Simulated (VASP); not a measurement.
# C (Fm-3m) in VASP: single point with r2SCAN

Aim: the single point of C with r2SCAN.

Everything below comes from runs of VASP 6.6.1. Logs are shortened: lines on timing, memory, paths and dates and some standing lists are left out, and cuts for length are marked.

### 1 The cell of the first run

Symmetry: Fm-3m, No. 225, cubic system. Conventional cell: a = 3.127 Å, b = 3.127 Å, c = 3.127 Å, α = 90.00°, β = 90.00°, γ = 90.00°. C (site symmetry m-3m) has 12 C at 2.21 Å within 2.9 Å.

### 2 Single point, r2SCAN (functional r2scan, volume scaled by 1.04)

Contents of POSCAR:

```
C
1.0
    0.0000000000      1.5632670684      1.5632670684
    1.5632670684      0.0000000000      1.5632670684
    1.5632670684      1.5632670684      0.0000000000
C
1
Direct
    0.0000000000      0.0000000000      0.0000000000
```

Contents of INCAR.step1:

```
SYSTEM = C
  PREC = Accurate
  ENCUT = 660
  ISMEAR = -1
  SIGMA = 0.03
  LREAL = .FALSE.
  LASPH = .TRUE.
  NELM = 120
  NBANDS = 8
  GGA = PE
  ALGO = Normal
  EDIFF = 1E-5
  LWAVE = .TRUE.
  LCHARG = .FALSE.
  GGA_COMPAT = .FALSE.
```

Contents of INCAR.step2:

```
SYSTEM = C
  PREC = Accurate
  ENCUT = 660
  EDIFF = 1E-6
  ISMEAR = -1
  SIGMA = 0.03
  LREAL = .FALSE.
  LASPH = .TRUE.
  NELM = 120
  ALGO = Normal
  ISIF = 2
  LWAVE = .FALSE.
  LCHARG = .FALSE.
  METAGGA = R2SCAN
  LMIXTAU = .TRUE.
  NBANDS = 8
  ISTART = 1
  GGA_COMPAT = .FALSE.
```

Contents of KPOINTS:

```
regular mesh
0
G
  16 16 16
  0 0 0
```

Potentials or basis: VASP PAW PBE potentials, release 64 (C).

Run with:

```
cat potpaw_PBE.64/C/POTCAR > POTCAR
cp INCAR.step1 INCAR
mpirun -np 1 vasp_std > vasp.out
cp INCAR.step2 INCAR
mpirun -np 1 vasp_std > vasp.out
```

OUTCAR:

```text
SYSTEM = C
   PREC = Accurate
   ENCUT = 660
   EDIFF = 1E-6
   ISMEAR = -1
   LREAL = .FALSE.
   LASPH = .TRUE.
   NELM = 120
   ISIF = 2
   METAGGA = R2SCAN
   ISTART = 1

 ion  position               nearest neighbor table
   1  0.000  0.000  0.000-

  LATTYP: Found a face centered cubic cell.
 ALAT       =     3.1265341368

  Lattice vectors:

 A1 = (   0.0000000000,   1.5632670684,   1.5632670684)
 A2 = (   1.5632670684,   0.0000000000,   1.5632670684)
 A3 = (   1.5632670684,   1.5632670684,   0.0000000000)

Analysis of symmetry for initial positions (statically):
=====================================================================
 Subroutine PRICEL returns:
 Original cell was already a primitive cell.

 Routine SETGRP: Setting up the symmetry group for a
 face centered cubic supercell.

 Subroutine GETGRP returns: Found 48 space group operations
 (whereof 48 operations were pure point group operations)
 out of a pool of 48 trial point group operations.

The static configuration has the point symmetry O_h .

Analysis of symmetry for dynamics (positions and initial velocities):
=====================================================================
 Subroutine PRICEL returns:
 Original cell was already a primitive cell.

 Routine SETGRP: Setting up the symmetry group for a
 face centered cubic supercell.

 Subroutine GETGRP returns: Found 48 space group operations
 (whereof 48 operations were pure point group operations)
 out of a pool of 48 trial point group operations.

The dynamic configuration has the point symmetry O_h .

 Subroutine INISYM returns: Found 48 space group operations
 (whereof 48 operations are pure point group operations),
 and found     1 'primitive' translations

----------------------------------------------------------------------------------------

                                     Primitive cell

  volume of cell :       7.6406

  direct lattice vectors                    reciprocal lattice vectors
     0.000000000  1.563267068  1.563267068    -0.319842981  0.319842981  0.319842981
     1.563267068  0.000000000  1.563267068     0.319842981 -0.319842981  0.319842981
     1.563267068  1.563267068  0.000000000     0.319842981  0.319842981 -0.319842981

  length of vectors
     2.210793490  2.210793490  2.210793490     0.553984294  0.553984294  0.553984294

  position of ions in fractional coordinates (direct lattice)
     0.000000000  0.000000000  0.000000000

  ion indices of the primitive-cell ions
   primitive index   ion index
                 1           1

----------------------------------------------------------------------------------------

 KPOINTS: regular mesh

Automatic generation of k-mesh.
 Grid dimensions read from file:
 generate k-points for:   16   16   16

 Generating k-lattice:

  Cartesian coordinates                     Fractional coordinates (reciprocal lattice)
    -0.019990186  0.019990186  0.019990186     0.062500000  0.000000000  0.000000000
     0.019990186 -0.019990186  0.019990186     0.000000000  0.062500000  0.000000000
     0.019990186  0.019990186 -0.019990186     0.000000000  0.000000000  0.062500000

  Length of vectors
     0.034624018  0.034624018  0.034624018

  Shift w.r.t. Gamma in fractional coordinates (k-lattice)
     0.000000000  0.000000000  0.000000000

 Subroutine IBZKPT returns following result:
 ===========================================

 Found    145 irreducible k-points:

 Following reciprocal coordinates:
            Coordinates               Weight
  0.000000  0.000000  0.000000      1.000000
  0.062500  0.000000  0.000000      8.000000
  0.125000  0.000000  0.000000      8.000000
  0.187500  0.000000  0.000000      8.000000
  0.250000  0.000000  0.000000      8.000000
  0.312500  0.000000  0.000000      8.000000
[... 16 lines left out ...]
 -0.125000  0.062500  0.000000     24.000000
 -0.062500  0.062500  0.000000     12.000000
 [... further k-points ...]
   k-points           NKPTS =    145   k-points in BZ     NKDIM =    145   number of bands    NBANDS=      8
   number of dos      NEDOS =    301   number of ions     NIONS =      1
   total plane-waves  NPLWV =   8000
   dimension x,y,z NGX =    20 NGY =   20 NGZ =   20
   dimension x,y,z NGXF=    40 NGYF=   40 NGZF=   40
   ions per type =               1
   NGX,Y,Z   is equivalent  to a cutoff of  15.04, 15.04, 15.04 a.u.
   NGXF,Y,Z  is equivalent  to a cutoff of  30.08, 30.08, 30.08 a.u.
 SYSTEM =  C
   PREC   = accura    normal or accurate (medium, high low for compatibility)
   ISTART =      1    job   : 0-new  1-cont  2-samecut
   ICHARG =      0    charge: 1-file 2-atom 10-const
   ISPIN  =      1    spin polarized calculation?
   LNONCOLLINEAR =      F non collinear calculations
   LSORBIT =      F    spin-orbit coupling
   LASPH  =      T    aspherical Exc in radial PAW
   ENCUT  =  660.0 eV  48.51 Ry    6.96 a.u.   4.63  4.63  4.63*2*pi/ulx,y,z
   NELM   =    120;   NELMIN=  2; NELMDL=  0     # of ELM steps
   EDIFF  = 0.1E-05   stopping-criterion for ELM
   LREAL  =      F    real-space projection
   EDIFFG = 0.1E-04   stopping-criterion for IOM
   NSW    =      0    number of steps for IOM
   IBRION =     -1    ionic relax: 0-MD 1-quasi-New 2-CG
   NFREE  =      0    steps in history (QN), initial steepest desc. (CG)
   ISIF   =      2    stress and relaxation
   ISYM   =      2    0-nonsym 1-usesym 2-fastsym
   POTIM  = 0.5000    time-step for ionic-motion
   TEBEG  =    0.0;   TEEND  =   0.0 temperature during run
   PSTRESS=    0.0 pullay stress
   NELECT =       4.0000    total number of electrons
   NUPDOWN=      -1.0000    fix difference up-down
   EMIN   =  10.00;   EMAX   =-10.00  energy-range for DOS
   EFERMI =   0.00;   METHOD = LEGACY
   ISMEAR =    -1;   SIGMA  =   0.03  broadening in eV -4-tet -1-fermi 0-gaus
   EFERMI_NEDOS =   21; number of points for ismear=-14 and -15
   IALGO  =     38    algorithm
   IMIX   =      4    mixing-type and parameters
     AMIX     =   0.40;   BMIX     =  1.00
     AMIX_MAG =   1.60;   BMIX_MAG =  1.00
  volume/ion in A,a.u.               =       7.64        51.56
  Fermi-wavevector in a.u.,A,eV,Ry     =   1.319426  2.493353 23.686172  1.740885
  Thomas-Fermi vector in A             =   2.449325
   LORBIT       =      0    0 simple, 1 ext, 2 COOP (PROOUT), +10 PAW based schemes
   METAGGA = R2SCAN    functional components
   LHFCALC =     F    Hartree Fock is set to
   AEXX    =    0.0000 exact exchange contribution
   IVDW    =     0    specifies the selected vdW correction
   LEPSILON=     F    determine dielectric tensor
   LRPA    =     F    only Hartree local field effects (RPA)
 non-spin polarized calculation
  energy-cutoff  :      660.00
  volume of cell :        7.64
 maximum number of plane-waves:       306
   NGX =  9   NGY =  9   NGZ =  9

 number of electron       4.0000000 magnetization

 Free energy of the ion-electron system (eV)
  ---------------------------------------------------
  ext. energy  EPLUGINS =         0.00000000
  ---------------------------------------------------
  free energy    TOTEN  =        -5.12733301 eV

  energy without entropy =       -5.12517956  energy(sigma->0) =       -5.12625629

 E-fermi :   7.0800     XC(G=0): -13.4561

 val. band max:        7.0627969385   @ k =  -0.3750   0.2500   0.0000
 cond. band min:       7.0852515820   @ k =  -0.3125   0.3125   0.1250
 fundamental gap:      0.0224546436
 Fermi energy:         7.0800040753

 k-point     1 :       0.0000    0.0000    0.0000
  band No.  band energies     occupation
      1     -12.2710      2.00000
      2      15.3173      0.00000
      3      15.3173      0.00000
      4      15.3173      0.00000
      5      37.7495      0.00000
      6      37.7495      0.00000
      7      37.7495      0.00000
      8      38.6364      0.00000

 k-point     2 :       0.0625    0.0000    0.0000
  band No.  band energies     occupation
      1     -12.1116      2.00000
      2      14.8189      0.00000
      3      15.2330      0.00000
      4      15.2330      0.00000
      5      36.3681      0.00000
      6      37.9885      0.00000
      7      37.9885      0.00000
      8      38.6183      0.00000

 k-point     3 :       0.1250    0.0000    0.0000
  band No.  band energies     occupation
      1     -11.6336      2.00000
      2      13.3900      0.00000
      3      15.0023      0.00000
      4      15.0023      0.00000
      5      34.5146      0.00000
      6      38.5278      0.00000
      7      38.5278      0.00000
      8      38.5506      0.00000

 k-point     4 :       0.1875    0.0000    0.0000
  band No.  band energies     occupation
      1     -10.8393      2.00000
      2      11.2296      0.00000
      3      14.6804      0.00000
      4      14.6804      0.00000
      5      33.2433      0.00000
      6      38.3954      0.00000
      7      38.7326      0.00000
      8      38.7326      0.00000

 k-point     5 :       0.2500    0.0000    0.0000
  band No.  band energies     occupation
      1      -9.7326      2.00000
      2       8.6161      0.00000
      3      14.3314      0.00000
      4      14.3314      0.00000
      5      32.5331      0.00000
      6      38.0518      0.00000
      7      38.0518      0.00000
      8      38.1171      0.00000
[... 177 lines left out ...]
 k-point    22 :      -0.1875    0.0625    0.0000
  band No.  band energies     occupation
      1     -10.3644      2.00000
      2      10.4511      0.00000
      3      13.6785      0.00000
      4      14.8884      0.00000
      5      32.8400      0.00000
      6      37.1346      0.00000
      7      38.7706      0.00000
      8      39.2306      0.00000

 k-point    23 :      -0.1250    0.0625    0.0000
  band No.  band energies     occupation
      1     -11.2626      2.00000
      2      12.7328      0.00000
      3      14.1211      0.00000
      4      15.1616      0.00000
      5      33.6797      0.00000
      6      38.0632      0.00000
      7      38.8298      0.00000
      8      38.9701      0.00000

 k-point    24 :      -0.0625    0.0625    0.0000
  band No.  band energies     occupation
      1     -11.8459      2.00000
      2      14.2705      0.00000
      3      14.6557      0.00000
      4      15.2887      0.00000
      5      35.0353      0.00000
      6      38.2479      0.00000
      7      38.4892      0.00000
      8      38.5354      0.00000

 [... further k-points ...]
[... 5 lines left out ...]
  --------------------------------------------------------------------------------------
  -------------------------------------------------------------------------------------
  Total       -0.1935205     -0.1935205     -0.1935205     -0.0000000     -0.0000000      0.0000000
  in kB      -40.5796260    -40.5796260    -40.5796260     -0.0000000     -0.0000000      0.0000000
  external PRESSURE =     -40.5796260 kB  Pullay stress =       0.0000000 kB

 VOLUME and BASIS-vectors are now :
 -----------------------------------------------------------------------------
  energy-cutoff  :      660.00
  volume of cell :        7.64
      direct lattice vectors                 reciprocal lattice vectors
     0.000000000  1.563267068  1.563267068    -0.319842981  0.319842981  0.319842981
     1.563267068  0.000000000  1.563267068     0.319842981 -0.319842981  0.319842981
     1.563267068  1.563267068  0.000000000     0.319842981  0.319842981 -0.319842981

 POSITION                                       TOTAL-FORCE (eV/Angst)
 -----------------------------------------------------------------------------------
      0.00000      0.00000      0.00000         0.000000      0.000000      0.000000
 -----------------------------------------------------------------------------------
    total drift:                               -0.000000     -0.000000     -0.000000

  FREE ENERGIE OF THE ION-ELECTRON SYSTEM (eV)
  ---------------------------------------------------
  free  energy   TOTEN  =        -5.1273330146 eV

  energy  without entropy=       -5.1251795622  energy(sigma->0) =       -5.12625629
```

It took 27 s on 1 thread of AMD EPYC 9R45 (Zen 5), shared host; peak memory 0.09 GiB.

What came out:

```yaml
Free_energy: -5.1273 eV
Pressure: -4.1 GPa
Band_gap_on_the_k_mesh: zero (band 2 reaches 15.32 eV, above the bottom of band 3 at 3.59 eV)
```

Levels at points of the mesh, in eV from the Fermi level:
```csv
k point,band 1,band 2,band 3,band 4,band 5,band 6
"(0.00, 0.00, 0.00)",-19.35,8.24,8.24,8.24,30.67,30.67
"(0.50, 0.00, 0.00)",-10.09,-8.62,6.46,6.46,25.03,28.12
"(0.50, 0.50, 0.00)",-6.81,-6.15,2.37,2.37,15.44,16.83
```

Caveat: the PAW data sets were made with another functional, which shifts forces and pressure a little.
